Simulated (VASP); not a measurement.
Input of a VASP 6.6.1 run:

Contents of INCAR:

```
PREC     = Accurate       # precision mode
ENCUT    = 520            # plane-wave cutoff, eV
EDIFF    = 1E-7           # SCF threshold, eV
ISMEAR   = -5             # smearing method
SIGMA    = 0.05           # smearing width, eV
LREAL    = Auto         
LASPH    = T              # aspherical terms in the spheres
NELM     = 60             # most SCF steps
ALGO     = Normal         # electronic algorithm
ISIF     = 2              # what is computed and relaxed
LWAVE    = F              # write WAVECAR
LCHARG   = F              # write CHGCAR
GGA      = PS             # functional
NBANDS   = 76             # bands
```

Contents of KPOINTS:

```
Automatic mesh
0
Gamma
  4 3 1
```

The input POSCAR:

```
Al5Si4P5
1.0
    2.7350000000     -2.7350000000      0.0000000000
    0.0000000000      0.0000000000      5.4700000000
  -19.0798820000    -19.0798820000      0.0000000000
Al Si P
10 8 10
Direct
    0.0066830000      0.0043980000      0.8548480000
    0.9884160000      0.0020130000      0.5676830000
    0.0119710000      0.0124950000      0.2815800000
    0.9872910000      0.0009210000      0.7163000000
    0.9980340000      0.9935900000      0.4274570000
    0.5139230000      0.5022990000      0.7846120000
    0.5105580000      0.5106820000      0.5005240000
    0.4792210000      0.5038240000      0.9301470000
    0.5009850000      0.4925010000      0.6413240000
    0.4868910000      0.4848170000      0.3537230000
    0.0050530000      0.9976730000      0.9984330000
    0.0074580000      0.2498370000      0.2161280000
    0.0022930000      0.9969940000      0.1388120000
    0.9949170000      0.2489950000      0.0710800000
    0.4976870000      0.4916320000      0.2133820000
    0.5091840000      0.7451680000      0.1430440000
    0.5077020000      0.4941540000      0.0710520000
    0.5116630000      0.7567510000      0.0042800000
    0.0080320000      0.2496970000      0.7857850000
    0.9936860000      0.2528060000      0.4993470000
    0.0062040000      0.2425840000      0.9265890000
    0.0045110000      0.2479220000      0.6408430000
    0.9912010000      0.2362700000      0.3563830000
    0.5017060000      0.7573350000      0.7142360000
    0.5111330000      0.7417720000      0.4283580000
    0.4948690000      0.7577730000      0.8568260000
    0.5038790000      0.7519070000      0.5697960000
    0.5002460000      0.7517850000      0.2857290000
```

Potentials or basis: VASP PAW PBE potentials, release 64 (Al, Si, P).

The run is started by

```sh
$ cat potpaw_PBE.64/Al/POTCAR potpaw_PBE.64/Si/POTCAR potpaw_PBE.64/P/POTCAR > POTCAR
$ mpirun -np 1 vasp_std > vasp.out
```

Problem. Predict the pressure.

Solution. 0.5 GPa.

Problem. Predict the band gap on the k mesh.

Solution. 0.67 eV (least direct gap 0.73 eV).

Stress tensor (GPa, compression positive):
```
0.65 0.15 1.29
0.15 0.71 0.74
1.29 0.74 0.22
```

Caveat: the PAW data sets were made with another functional, which shifts forces and pressure a little.

The PBEsol single point behind this (28 atoms in its input) took 16 min on one MPI rank of virtual AMD Turin. The host was shared with other jobs, which can slow a run.
